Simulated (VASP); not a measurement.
# AlCu5 (P-62m) in VASP: relaxation of cell and atoms with PBE

Aim: the relaxation of cell and atoms of AlCu5 with PBE.

All numbers are computed with VASP 6.6.1; they aren't measurements. Logs are shortened: lines on timing, memory, paths and dates and some standing lists are left out, and cuts for length are marked.

## (1) The cell of the first run

The structure is hexagonal, space group P-62m (No. 189). Conventional cell: a = 4.490 Å, b = 4.490 Å, c = 4.234 Å, α = 90.00°, β = 90.00°, γ = 120.00°. Within 3.4 Å of Al (site symmetry -62m) lie 12 Cu at 2.59 Å. Within 3.4 Å of Cu (site symmetry m2m) lie 10 Cu at 2.59 to 2.60 Å and 2 Al at 2.59 Å. Cu (site symmetry -6) has 9 Cu at 2.59 Å and 3 Al at 2.59 Å within 3.4 Å.

The cell was generated, and may not be a known phase.

## (2) Relaxation of cell and atoms, PBE

File INCAR:

```
SYSTEM = AlCu5
PREC     = Accurate       ! precision mode
ENCUT    = 600            ! plane-wave cutoff, eV
EDIFF    = 1E-6           ! SCF threshold, eV
ISMEAR   = 0              ! smearing method
SIGMA    = 0.1            ! smearing width, eV
LREAL    = .FALSE.        ! projectors in reciprocal space
LASPH    = .TRUE.         ! aspherical terms in the spheres
NELM     = 80             ! most SCF steps
ALGO     = Fast           ! electronic algorithm
ISIF     = 3              ! what is computed and relaxed
LWAVE    = .FALSE.        ! write WAVECAR
LCHARG   = .FALSE.        ! write CHGCAR
GGA      = PE             ! functional
IBRION   = 2              ! ionic algorithm
NSW      = 100            ! ionic steps
EDIFFG   = -0.01          ! ionic threshold
```

File KPOINTS:

```
Automatic mesh
0
G
  12 12 10
  0 0 0
```

File POSCAR:

```
AlCu5
1.0
    4.4897392000      0.0000000000      0.0000000000
   -2.2448696000      3.8882282000      0.0000000000
    0.0000000000      0.0000000000      4.2340630000
Al Cu
1 5
Direct
    0.0000000000      0.0000000000      0.5000000000
    0.6658680000      0.0000000000      0.0000000000
    0.0000000000      0.6658680000      0.0000000000
    0.3341320000      0.3341320000      0.0000000000
    0.3333333000      0.6666667000      0.5000000000
    0.6666667000      0.3333333000      0.5000000000
```

Potentials or basis: VASP PAW PBE potentials, release 64 (Al, Cu).

Launch:

```sh
cat potpaw_PBE.64/Al/POTCAR potpaw_PBE.64/Cu/POTCAR > POTCAR
mpirun -np 1 vasp_std > vasp.out
```

OUTCAR:

```text
SYSTEM = AlCu5
   PREC = Accurate
   ENCUT = 600
   EDIFF = 1E-6
   ISMEAR = 0
   LREAL = .FALSE.
   LASPH = .TRUE.
   NELM = 80
   ISIF = 3
   GGA = PE
   IBRION = 2
   NSW = 100
   EDIFFG = -0.01

 ion  position               nearest neighbor table
   1  0.000  0.000  0.500-   5 2.59   6 2.59   5 2.59   6 2.59   6 2.59   5 2.59   3 2.59   4 2.59
                             3 2.59   4 2.59   2 2.59   2 2.59
   2  0.666  0.000  0.000-   3 2.59   4 2.59   4 2.59   3 2.59   6 2.59   6 2.59   5 2.59   5 2.59
                             1 2.59   1 2.59   4 2.60   3 2.60
   3  0.000  0.666  0.000-   2 2.59   2 2.59   4 2.59   4 2.59   5 2.59   5 2.59   6 2.59   6 2.59
                             1 2.59   1 2.59   4 2.60   2 2.60
   4  0.334  0.334  0.000-   2 2.59   2 2.59   3 2.59   3 2.59   5 2.59   5 2.59   6 2.59   6 2.59
                             1 2.59   1 2.59   3 2.60   2 2.60
   5  0.333  0.667  0.500-   3 2.59   3 2.59   2 2.59   2 2.59   4 2.59   4 2.59   6 2.59   1 2.59
                             6 2.59   1 2.59   1 2.59   6 2.59
   6  0.667  0.333  0.500-   2 2.59   2 2.59   3 2.59   3 2.59   4 2.59   4 2.59   5 2.59   1 2.59
                             5 2.59   1 2.59   1 2.59   5 2.59

  LATTYP: Found a hexagonal cell.
 ALAT       =     4.4897392000
 C/A-ratio  =     0.9430532179

  Lattice vectors:

 A1 = (   4.4897392000,   0.0000000000,   0.0000000000)
 A2 = (  -2.2448696000,   3.8882282000,   0.0000000000)
 A3 = (   0.0000000000,   0.0000000000,   4.2340630000)

Analysis of symmetry for initial positions (statically):
=====================================================================
 Subroutine PRICEL returns:
 Original cell was already a primitive cell.

 Routine SETGRP: Setting up the symmetry group for a
 hexagonal supercell.

 Subroutine GETGRP returns: Found 12 space group operations
 (whereof 12 operations were pure point group operations)
 out of a pool of 24 trial point group operations.

The static configuration has the point symmetry D_3h.

Analysis of symmetry for dynamics (positions and initial velocities):
=====================================================================
 Subroutine PRICEL returns:
 Original cell was already a primitive cell.

 Routine SETGRP: Setting up the symmetry group for a
 hexagonal supercell.

 Subroutine GETGRP returns: Found 12 space group operations
 (whereof 12 operations were pure point group operations)
 out of a pool of 24 trial point group operations.

The dynamic configuration has the point symmetry D_3h.

 Subroutine INISYM returns: Found 12 space group operations
 (whereof 12 operations are pure point group operations),
 and found     1 'primitive' translations

----------------------------------------------------------------------------------------

                                     Primitive cell

  volume of cell :      73.9146

  direct lattice vectors                    reciprocal lattice vectors
     4.489739200  0.000000000  0.000000000     0.222730086  0.128593275  0.000000000
    -2.244869600  3.888228200  0.000000000     0.000000000  0.257186551  0.000000000
     0.000000000  0.000000000  4.234063000     0.000000000  0.000000000  0.236179764

  length of vectors
     4.489739200  4.489739197  4.234063000     0.257186551  0.257186551  0.236179764

  position of ions in fractional coordinates (direct lattice)
     0.000000000  0.000000000  0.500000000
     0.665868000  0.000000000  0.000000000
     0.000000000  0.665868000  0.000000000
     0.334132000  0.334132000  0.000000000
     0.333333300  0.666666700  0.500000000
     0.666666700  0.333333300  0.500000000

  ion indices of the primitive-cell ions
   primitive index   ion index
                 1           1
                 2           2
                 3           3
                 4           4
                 5           5
                 6           6

----------------------------------------------------------------------------------------

 KPOINTS: Automatic mesh

Automatic generation of k-mesh.
 Grid dimensions read from file:
 generate k-points for:   12   12   10

 Generating k-lattice:

  Cartesian coordinates                     Fractional coordinates (reciprocal lattice)
     0.018560841  0.010716106  0.000000000     0.083333333  0.000000000  0.000000000
     0.000000000  0.021432213  0.000000000     0.000000000  0.083333333  0.000000000
     0.000000000  0.000000000  0.023617976     0.000000000  0.000000000  0.100000000

  Length of vectors
     0.021432213  0.021432213  0.023617976

  Shift w.r.t. Gamma in fractional coordinates (k-lattice)
     0.000000000  0.000000000  0.000000000

 Subroutine IBZKPT returns following result:
 ===========================================

 Found    114 irreducible k-points:

 Following reciprocal coordinates:
            Coordinates               Weight
  0.000000  0.000000  0.000000      1.000000
  0.083333  0.000000  0.000000      6.000000
  0.166667  0.000000  0.000000      6.000000
  0.250000 -0.000000  0.000000      6.000000
  0.333333  0.000000  0.000000      6.000000
  0.416667 -0.000000  0.000000      6.000000
[... 16 lines left out ...]
  0.250000 -0.000000  0.100000     12.000000
  0.333333  0.000000  0.100000     12.000000
 [... further k-points ...]
   k-points           NKPTS =    114   k-points in BZ     NKDIM =    114   number of bands    NBANDS=     34
   number of dos      NEDOS =    301   number of ions     NIONS =      6
   total plane-waves  NPLWV =  46656
   dimension x,y,z NGX =    36 NGY =   36 NGZ =   36
   dimension x,y,z NGXF=    72 NGYF=   72 NGZF=   72
   ions per type =               1   5
   NGX,Y,Z   is equivalent  to a cutoff of  13.33, 13.33, 14.14 a.u.
   NGXF,Y,Z  is equivalent  to a cutoff of  26.66, 26.66, 28.27 a.u.
 SYSTEM =  AlCu5
   PREC   = accura    normal or accurate (medium, high low for compatibility)
   ISTART =      0    job   : 0-new  1-cont  2-samecut
   ICHARG =      2    charge: 1-file 2-atom 10-const
   ISPIN  =      1    spin polarized calculation?
   LNONCOLLINEAR =      F non collinear calculations
   LSORBIT =      F    spin-orbit coupling
   LASPH  =      T    aspherical Exc in radial PAW
   ENCUT  =  600.0 eV  44.10 Ry    6.64 a.u.   8.97  8.97  8.46*2*pi/ulx,y,z
   NELM   =     80;   NELMIN=  2; NELMDL= -5     # of ELM steps
   EDIFF  = 0.1E-05   stopping-criterion for ELM
   LREAL  =      F    real-space projection
   EDIFFG = -.1E-01   stopping-criterion for IOM
   NSW    =    100    number of steps for IOM
   IBRION =      2    ionic relax: 0-MD 1-quasi-New 2-CG
   NFREE  =      1    steps in history (QN), initial steepest desc. (CG)
   ISIF   =      3    stress and relaxation
   ISYM   =      2    0-nonsym 1-usesym 2-fastsym
   POTIM  = 0.5000    time-step for ionic-motion
   TEBEG  =    0.0;   TEEND  =   0.0 temperature during run
   PSTRESS=    0.0 pullay stress
   NELECT =      58.0000    total number of electrons
   NUPDOWN=      -1.0000    fix difference up-down
   EMIN   =  10.00;   EMAX   =-10.00  energy-range for DOS
   EFERMI =   0.00;   METHOD = LEGACY
   ISMEAR =     0;   SIGMA  =   0.10  broadening in eV -4-tet -1-fermi 0-gaus
   EFERMI_NEDOS =   21; number of points for ismear=-14 and -15
   IALGO  =     68    algorithm
   IMIX   =      4    mixing-type and parameters
     AMIX     =   0.40;   BMIX     =  1.00
     AMIX_MAG =   1.60;   BMIX_MAG =  1.00
  volume/ion in A,a.u.               =      12.32        83.13
  Fermi-wavevector in a.u.,A,eV,Ry     =   1.509990  2.853468 31.022238  2.280070
  Thomas-Fermi vector in A             =   2.620239
   LORBIT       =      0    0 simple, 1 ext, 2 COOP (PROOUT), +10 PAW based schemes
   GGA     = PE    functional components
   LHFCALC =     F    Hartree Fock is set to
   AEXX    =    0.0000 exact exchange contribution
   IVDW    =     0    specifies the selected vdW correction
   LEPSILON=     F    determine dielectric tensor
   LRPA    =     F    only Hartree local field effects (RPA)
 conjugate gradient relaxation of ions
 non-spin polarized calculation
 RMM-DIIS sequential band-by-band and
 Gauss-broadening in eV      SIGMA  =   0.10
  energy-cutoff  :      600.00
  volume of cell :       73.91
 maximum number of plane-waves:      2485
 NGX is ok and might be reduce to    36

--------------------------------------- Ionic step        1  -------------------------------------------

 number of electron      58.0000006 magnetization

 Free energy of the ion-electron system (eV)
  ---------------------------------------------------
  ext. energy  EPLUGINS =         0.00000000
  ---------------------------------------------------
  free energy    TOTEN  =       -23.16370884 eV

  energy without entropy =      -23.15255297  energy(sigma->0) =      -23.15813091

------------------------ aborting loop because EDIFF is reached ----------------------------------------

  FORCE on cell =-STRESS in cart. coord.  units (eV):
  Direction    XX          YY          ZZ          XY          YZ          ZX
  --------------------------------------------------------------------------------------
  -------------------------------------------------------------------------------------
  Total        0.1890404      0.1890404      0.2238226      0.0000000     -0.0000000      0.0000000
  in kB        4.0976517      4.0976517      4.8515932      0.0000000     -0.0000000      0.0000000
  external PRESSURE =       4.3489655 kB  Pullay stress =       0.0000000 kB
[... 65 lines left out ...]
  energy  without entropy=      -23.1530611167  energy(sigma->0) =      -23.15863163

--------------------------------------- Ionic step        3  -------------------------------------------

 number of electron      58.0000010 magnetization

 Free energy of the ion-electron system (eV)
  ---------------------------------------------------
  ext. energy  EPLUGINS =         0.00000000
  ---------------------------------------------------
  free energy    TOTEN  =       -23.16422027 eV

  energy without entropy =      -23.15307690  energy(sigma->0) =      -23.15864858

 E-fermi :   7.9422     XC(G=0): -12.2777

 val. band max:        7.9313607193   @ k =   0.2500  -0.0000   0.3000
 cond. band min:       7.9496204003   @ k =   0.1667   0.1667   0.0000
 fundamental gap:      0.0182596810
 Fermi energy:         7.9422057286

 k-point     1 :       0.0000    0.0000    0.0000
  band No.  band energies     occupation
      1      -2.0888      2.00000
      2       2.7201      2.00000
      3       3.3681      2.00000
      4       3.3682      2.00000
      5       3.7590      2.00000
      6       3.7590      2.00000
[... 877 lines left out ...]
     33      13.2975      0.00000
     34      13.7715      0.00000

 [... further k-points ...]

------------------------ aborting loop because EDIFF is reached ----------------------------------------

  FORCE on cell =-STRESS in cart. coord.  units (eV):
  Direction    XX          YY          ZZ          XY          YZ          ZX
  --------------------------------------------------------------------------------------
  -------------------------------------------------------------------------------------
  Total       -0.0406885     -0.0406885     -0.0159559      0.0000000     -0.0000000      0.0000000
  in kB       -0.8784562     -0.8784562     -0.3444851      0.0000000     -0.0000000      0.0000000
  external PRESSURE =      -0.7004659 kB  Pullay stress =       0.0000000 kB
[... 21 lines left out ...]
  FREE ENERGIE OF THE ION-ELECTRON SYSTEM (eV)
  ---------------------------------------------------
  free  energy   TOTEN  =       -23.1642202673 eV

  energy  without entropy=      -23.1530768993  energy(sigma->0) =      -23.15864858

 reached required accuracy - stopping structural energy minimisation
```

Wall time 11 min (1 thread of Intel Xeon Platinum 8488C (Sapphire Rapids), shared host); peak memory 0.4 GiB.

Results:

```yaml
Free_energy: -23.1642 eV
Relaxed_volume: 12.37 Å³/atom
Relaxed_cell: a = 4.495 Å, b = 4.495 Å, c = 4.240 Å, α = 90.00°, β = 90.00°, γ = 120.00°
Space_group_after_relaxing_to_0.1_Å: P-62m (No. 189)
Energy_gained_by_relaxing: 0.1 meV/atom
Ionic_steps: 3
Pressure_after_relaxing: -0.1 GPa
Largest_force_after_relaxing: 0.008 eV/Å
Band_gap_on_the_k_mesh: zero (bands 29 and 30 overlap by 4.28 eV)
```

Forces on the atoms (eV/Å):
```
Al   0.000  0.000  0.000
Cu   0.008  0.000  0.000
Cu  -0.004  0.007  0.000
Cu  -0.004 -0.007  0.000
Cu   0.000  0.000  0.000
Cu   0.000  0.000  0.000
```

Step by step:
| step | energy change (eV) | largest force (eV/Å) | pressure (GPa) | volume (Å³) |
| --- | --- | --- | --- | --- |
| 1 | 0.0000 | 0.0063 | 0.43 | 73.91 |
| 2 | -0.0005 | 0.0033 | -0.20 | 74.27 |
| 3 | -0.0005 | 0.0076 | -0.07 | 74.21 |

Final structure:
```yaml
crystal:
  lattice:
    - [4.49537, 0.00000, 0.00000]
    - [-2.24768, 3.89310, 0.00000]
    - [0.00000, 0.00000, 4.24035]
  atoms:
    - { symbol: Al, position: [0.00000, 0.00000, 0.50000] }
    - { symbol: Cu, position: [0.66592, 0.00000, 0.00000] }
    - { symbol: Cu, position: [0.00000, 0.66592, 0.00000] }
    - { symbol: Cu, position: [0.33408, 0.33408, 0.00000] }
    - { symbol: Cu, position: [0.33333, 0.66667, 0.50000] }
    - { symbol: Cu, position: [0.66667, 0.33333, 0.50000] }
```

Levels at points of the mesh, in eV from the Fermi level:
```
           k point  band 26  band 27  band 28  band 29  band 30  band 31  band 32  band 33
(0.00, 0.00, 0.00)    -2.10    -1.96     1.40     1.52     1.52     1.77     1.77     2.13
(0.50, 0.00, 0.00)    -2.01    -1.87    -1.13     0.27     2.03     2.15     2.65     3.71
(0.00, 0.00, 0.50)    -2.12    -2.09     1.89     1.89     2.83     3.29     3.29     3.62
(0.50, 0.00, 0.50)    -2.00    -1.86    -1.81    -1.80    -0.98    -0.13     2.80     3.46
```
